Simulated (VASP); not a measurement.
Input of a VASP 6.6.1 run:

INCAR

```
ALGO = Normal
EDIFF = 1E-6
ENCUT = 520
GGA = PS
GGA_COMPAT = F
ISIF = 2
ISMEAR = -1
LASPH = T
LCHARG = T
LELF = T
LREAL = Auto
LVHAR = T
LWAVE = F
NBANDS = 248
NELECT = 388.0
NELM = 120
PREC = Accurate
SIGMA = 0.05
```

The input KPOINTS:

```
k-points
0
Gamma
  1 1 1
```

Contents of POSCAR:

```
Si48C48N
1.0
    9.2342040000      0.0000000000      0.0000000000
    0.0000000000     10.6627400000      0.0000000000
    0.0000000000      0.0000000000     10.0759470000
Si C N
48 48 1
Direct
    0.9993800000      0.0032740000      0.4995880000
    0.3290030000      0.9951600000      0.5000440000
    0.1623050000      0.2497230000      0.5000190000
    0.0013300000      0.5035060000      0.4996340000
    0.6658660000      0.0011300000      0.4994360000
    0.4866540000      0.2282440000      0.5078650000
    0.3135900000      0.5082600000      0.5161850000
    0.1660630000      0.7513250000      0.5003160000
    0.8296700000      0.2529660000      0.4990010000
    0.6865430000      0.5163840000      0.4938920000
    0.5016910000      0.7521810000      0.4996140000
    0.8376080000      0.7576660000      0.4989170000
    0.9991120000      0.1690200000      0.2493310000
    0.3315640000      0.1675830000      0.2486350000
    0.1699030000      0.4186490000      0.2483950000
    0.0018090000      0.6692350000      0.2487980000
    0.6654030000      0.1693470000      0.2496160000
    0.5133510000      0.4209780000      0.2267170000
    0.3358830000      0.6673000000      0.2504310000
    0.1666470000      0.9182660000      0.2497290000
    0.8372410000      0.4194860000      0.2461660000
    0.6700580000      0.6717870000      0.2458720000
    0.5000040000      0.9187850000      0.2492690000
    0.8343670000      0.9200820000      0.2485870000
    0.1654880000      0.0849730000      0.7500870000
    0.9979170000      0.3354030000      0.7495110000
    0.4985700000      0.0814530000      0.7524580000
    0.3292470000      0.3345600000      0.7526980000
    0.1614730000      0.5879060000      0.7553940000
    0.9998090000      0.8365970000      0.7499320000
    0.8321710000      0.0855640000      0.7494020000
    0.6647660000      0.3346500000      0.7465440000
    0.4979650000      0.5867010000      0.7487500000
    0.3323530000      0.8345660000      0.7503590000
    0.8326650000      0.5866500000      0.7459390000
    0.6664690000      0.8354690000      0.7495480000
    0.9999250000      0.0027400000      0.9994190000
    0.3324690000      0.0012130000      0.9999270000
    0.1654150000      0.2518400000      0.0000610000
    0.9998870000      0.5022900000      0.9991540000
    0.6669900000      0.0017910000      0.0001070000
    0.4990800000      0.2509640000      0.9971950000
    0.3333790000      0.5025890000      0.9980730000
    0.1668690000      0.7529230000      0.0011720000
    0.8321420000      0.2522970000      0.9984850000
    0.6700810000      0.5041910000      0.9918870000
    0.5003500000      0.7521780000      0.9991740000
    0.8345900000      0.7530500000      0.9977880000
    0.0008410000      0.0027690000      0.1866890000
    0.3332800000      0.0015100000      0.1867360000
    0.1660670000      0.2522100000      0.1874960000
    0.0035610000      0.5026200000      0.1861660000
    0.6667820000      0.0025130000      0.1873680000
    0.4993830000      0.2515090000      0.1855180000
    0.3381970000      0.5011540000      0.1864640000
    0.1690810000      0.7516800000      0.1881900000
    0.8323750000      0.2524130000      0.1865810000
    0.6769540000      0.5071920000      0.1760420000
    0.5009500000      0.7521100000      0.1869050000
    0.8364920000      0.7537590000      0.1850720000
    0.9988610000      0.0027470000      0.6868030000
    0.3316130000      0.0005440000      0.6874360000
    0.1644400000      0.2517640000      0.6870160000
    0.9988580000      0.5021110000      0.6864080000
    0.6656200000      0.0017940000      0.6868140000
    0.4959940000      0.2487710000      0.6922090000
    0.3263520000      0.5038980000      0.6981590000
    0.1653690000      0.7520330000      0.6876350000
    0.8313610000      0.2523340000      0.6857880000
    0.6625620000      0.5017890000      0.6794630000
    0.4996330000      0.7523120000      0.6864550000
    0.8334030000      0.7534460000      0.6857890000
    0.9959150000      0.1693750000      0.4371550000
    0.3221000000      0.1583630000      0.4364120000
    0.1647620000      0.4166030000      0.4371130000
    0.0008370000      0.6687370000      0.4371330000
    0.6613570000      0.1693080000      0.4382610000
    0.4535760000      0.3943850000      0.4723110000
    0.3349830000      0.6665220000      0.4396150000
    0.1633230000      0.9156710000      0.4376220000
    0.8392330000      0.4197010000      0.4348110000
    0.6726990000      0.6776750000      0.4344910000
    0.4987780000      0.9178820000      0.4373740000
    0.8339520000      0.9220410000      0.4364560000
    0.1666000000      0.0856080000      0.9377330000
    0.9991660000      0.3356190000      0.9373970000
    0.4995530000      0.0838240000      0.9387920000
    0.3319380000      0.3350730000      0.9389410000
    0.1654780000      0.5865890000      0.9408470000
    0.0009840000      0.8363740000      0.9374520000
    0.8327940000      0.0857250000      0.9373020000
    0.6655840000      0.3360380000      0.9346800000
    0.5007180000      0.5857340000      0.9358120000
    0.3334480000      0.8348170000      0.9378150000
    0.8354190000      0.5868330000      0.9325400000
    0.6669900000      0.8354670000      0.9373820000
    0.5569460000      0.4383690000      0.3943070000
```

Potentials or basis: VASP PAW PBE potentials, release 64 (Si, C, N).

Run with:

```sh
$ cat potpaw_PBE.64/Si/POTCAR potpaw_PBE.64/C/POTCAR potpaw_PBE.64/N/POTCAR > POTCAR
$ mpirun -np 1 vasp_gam > vasp.out
```

Task: Predict the largest force.

Result: 0.602 eV/Å.

Forces in eV/Å, atoms in the order of the input:
```
Si  -0.058 -0.047  0.040
Si   0.049 -0.110  0.073
Si  -0.119  0.108  0.021
Si   0.016 -0.366 -0.116
Si   0.006 -0.065  0.042
Si   0.201 -0.007  0.160
Si  -0.444 -0.079 -0.400
Si  -0.031 -0.068  0.036
Si   0.015  0.130  0.001
Si   0.140 -0.389 -0.105
Si  -0.001 -0.064  0.034
Si  -0.017 -0.101  0.036
Si  -0.001  0.058 -0.090
Si  -0.026  0.037 -0.143
Si  -0.020  0.074  0.014
Si   0.005  0.011 -0.092
Si   0.046  0.048 -0.102
Si  -0.185  0.171 -0.065
Si   0.028  0.007 -0.097
Si   0.010  0.039 -0.123
Si   0.054  0.026  0.078
Si  -0.026  0.026 -0.098
Si   0.016  0.023 -0.118
Si  -0.001  0.043 -0.098
Si  -0.013 -0.037 -0.096
Si  -0.021 -0.024 -0.139
Si  -0.002 -0.103 -0.095
Si  -0.030 -0.078 -0.061
Si  -0.093 -0.003 -0.079
Si  -0.022 -0.046 -0.086
Si  -0.006 -0.025 -0.112
Si   0.018 -0.034 -0.108
Si   0.001 -0.032 -0.068
Si  -0.005 -0.051 -0.084
Si   0.000 -0.048 -0.074
Si   0.003 -0.060 -0.106
Si   0.003  0.054  0.055
Si   0.004  0.062  0.028
Si   0.008  0.070  0.067
Si  -0.014  0.059  0.066
Si   0.001  0.049  0.048
Si  -0.008  0.067  0.033
Si  -0.004  0.052  0.047
Si   0.001  0.052  0.052
Si   0.014  0.055  0.074
Si  -0.012  0.036  0.036
Si   0.011  0.061  0.066
Si  -0.002  0.030  0.063
C    0.002 -0.033 -0.032
C    0.019 -0.006  0.002
C    0.014 -0.064 -0.030
C    0.016 -0.065 -0.026
C   -0.003 -0.032 -0.020
C   -0.002  0.008 -0.018
C   -0.027 -0.084 -0.008
C   -0.024 -0.023 -0.034
C   -0.024 -0.051 -0.037
C   -0.061 -0.043 -0.032
C    0.000 -0.031 -0.027
C   -0.024 -0.044 -0.035
C    0.016  0.036 -0.035
C    0.033  0.045 -0.042
C    0.060  0.032 -0.029
C   -0.025  0.054  0.038
C   -0.015  0.053 -0.023
C   -0.017  0.088  0.018
C    0.272 -0.048  0.042
C    0.031  0.017 -0.028
C    0.011  0.022 -0.017
C   -0.047  0.055 -0.020
C    0.010  0.032 -0.043
C   -0.002  0.054 -0.034
C   -0.004  0.052  0.083
C    0.099  0.192 -0.004
C    0.002  0.221  0.168
C    0.024  0.206  0.088
C   -0.129  0.061  0.095
C    0.069 -0.297  0.019
C    0.050  0.097  0.115
C    0.046  0.111  0.096
C    0.102  0.157  0.156
C   -0.059  0.113  0.117
C   -0.027  0.113  0.085
C   -0.016  0.093  0.074
C    0.006 -0.097  0.081
C   -0.008 -0.110  0.093
C   -0.007 -0.116  0.079
C   -0.009 -0.098  0.049
C    0.049 -0.053  0.031
C    0.008 -0.076  0.078
C   -0.001 -0.102  0.088
C   -0.026 -0.107  0.079
C   -0.015 -0.083  0.069
C   -0.005 -0.107  0.067
C    0.043 -0.042  0.035
C   -0.002 -0.102  0.080
N    0.106  0.390  0.134
```

Caveat: the k points lie up to 0.68 Å⁻¹ apart; the cell carries a net charge on a neutralising background, which shifts energy and pressure; the PAW data sets were made with another functional, which shifts forces and pressure a little.

Time and hardware: the PBEsol single point behind this (97 atoms in its input) took 8.7 min of wall time on one MPI rank of virtual AMD Turin. The host was shared with other jobs, which can slow a run.
